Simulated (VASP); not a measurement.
A run of VASP 6.6.1 is set up as follows.

Contents of INCAR:

```
PREC = Accurate
ENCUT = 520
EDIFF = 1E-6
ISMEAR = 0
SIGMA = 0.01
LREAL = Auto
LASPH = T
NELM = 150
ALGO = Normal
ISIF = 2
LWAVE = F
LCHARG = F
ISPIN = 2
MAGMOM = 0.25 0 0 0 0 0 0 0 0 0 0 0 0 0 0 0 0 0 0.25 0 0 0 0.25 0 0 0 0 0 0.25 0 0 0 0 0 0 0 0 0 0 0 0 0 0 0 0 0 0 0 0 0 0 0 0 0 0 0 0 0 0 0 0 0 0 0 0 0 0 0 0 0 0
LORBIT = 11
GGA = PE
NELECT = 641.0
NBANDS = 366
LUSENCCL = F
```

KPOINTS

```
Automatic mesh
0
Gamma
  1 1 1
```

POSCAR

```
Ga36N35
1.0
    4.8275562240     -8.3615726561      0.0000000000
    4.8275562238      8.3615726562      0.0000000000
    0.0000000000      0.0000000000     10.4863368189
Ga N
36 35
Direct
    0.7777777778      0.2222222222      0.2411154443
    0.7777777778      0.2222222222      0.7505004862
    0.4441182236      0.2228651545      0.2495501756
    0.4443109539      0.2225972684      0.7497439610
    0.1120802642      0.2228651545      0.2495501756
    0.1116196478      0.2225972684      0.7497439610
    0.7771348455      0.5558817764      0.2495501756
    0.7774027316      0.5556890461      0.7497439610
    0.4444444444      0.5555555556      0.2498904625
    0.4444444444      0.5555555556      0.7501491851
    0.1120802642      0.5558817764      0.2495501756
    0.1116196478      0.5556890461      0.7497439610
    0.7771348455      0.8879197358      0.2495501756
    0.7774027316      0.8883803522      0.7497439610
    0.4441182236      0.8879197358      0.2495501756
    0.4443109539      0.8883803522      0.7497439610
    0.1111111111      0.8888888889      0.2499745947
    0.1111111111      0.8888888889      0.7502891420
    0.5536321423      0.1101494045      0.5005515298
    0.5551745755      0.1109206211      0.9988990334
    0.2218609365      0.1103885396      0.5003455900
    0.2221651914      0.1109970495      1.0000672312
    0.8898505955      0.1101494045      0.5005515298
    0.8890793789      0.1109206211      0.9988990334
    0.5551381988      0.4448618012      0.5004784793
    0.5555413145      0.4444586855      0.9998665624
    0.2230569357      0.4448618012      0.5004784793
    0.2222507044      0.4444586855      0.9998665624
    0.8898505955      0.4463678577      0.5005515298
    0.8890793789      0.4448254245      0.9988990334
    0.5551381988      0.7769430643      0.5004784793
    0.5555413145      0.7777492956      0.9998665624
    0.2218609365      0.7781390635      0.5003455900
    0.2221651914      0.7778348086      1.0000672312
    0.8896114604      0.7781390635      0.5003455900
    0.8890029505      0.7778348086      1.0000672312
    0.7777777778      0.2222222222      0.9384887588
    0.4460963678      0.2227699359      0.4376013699
    0.4445805384      0.2218807655      0.9377403133
    0.1100069014      0.2227699359      0.4376013699
    0.1106335605      0.2218807655      0.9377403133
    0.7772300641      0.5539036322      0.4376013699
    0.7781192345      0.5554194616      0.9377403133
    0.4444444444      0.5555555556      0.4376720114
    0.4444444444      0.5555555556      0.9377501473
    0.1100069014      0.5539036322      0.4376013699
    0.1106335605      0.5554194616      0.9377403133
    0.7772300641      0.8899930986      0.4376013699
    0.7781192345      0.8893664395      0.9377403133
    0.4460963678      0.8899930986      0.4376013699
    0.4445805384      0.8893664395      0.9377403133
    0.1111111111      0.8888888889      0.4378209503
    0.1111111111      0.8888888889      0.9379351853
    0.5557607244      0.1112136955      0.1889663906
    0.5567291586      0.1116979126      0.6872040716
    0.2222808742      0.1112284150      0.1878974164
    0.2222641641      0.1111949949      0.6878330677
    0.8887863045      0.1112136955      0.1889663906
    0.8883020874      0.1116979126      0.6872040716
    0.5555321198      0.4444678802      0.1875040957
    0.5554860223      0.4445139777      0.6879419136
    0.2222690936      0.4444678802      0.1875040957
    0.2223612887      0.4445139777      0.6879419136
    0.8887863045      0.4442392756      0.1889663906
    0.8883020874      0.4432708414      0.6872040716
    0.5555321198      0.7777309064      0.1875040957
    0.5554860223      0.7776387113      0.6879419136
    0.2222808742      0.7777191258      0.1878974164
    0.2222641641      0.7777358359      0.6878330677
    0.8887715850      0.7777191258      0.1878974164
    0.8888050051      0.7777358359      0.6878330677
```

Potentials or basis: VASP PAW PBE potentials, release 64 (Ga_d, N).

Run with:

```sh
$ cat potpaw_PBE.64/Ga_d/POTCAR potpaw_PBE.64/N/POTCAR > POTCAR
$ mpirun -np 1 vasp_gam > vasp.out
```

(1) What does it give for the largest force?

(2) Predict the site moments.

(3) Predict the net moment.

Answers

(1) 0.010 eV/Å.

(2) Ga +0.00; N +0.02, +0.01, +0.03, +0.04 (each value once) μB.

(3) 1.00 μB per cell.

Caveat: the k points lie up to 0.75 Å⁻¹ apart; the cell carries a net charge on a neutralising background, which shifts energy and pressure; the cell differs from its parent crystal (atoms taken out, then relaxed in part).

Run time: the PBE single point behind this (71 atoms in its input) needed 5.8 min (wall time) on one NVIDIA H100 GPU, with one MPI rank of AMD EPYC 7R13 (Zen 3). The host and GPU were shared with other jobs, which can slow a run.
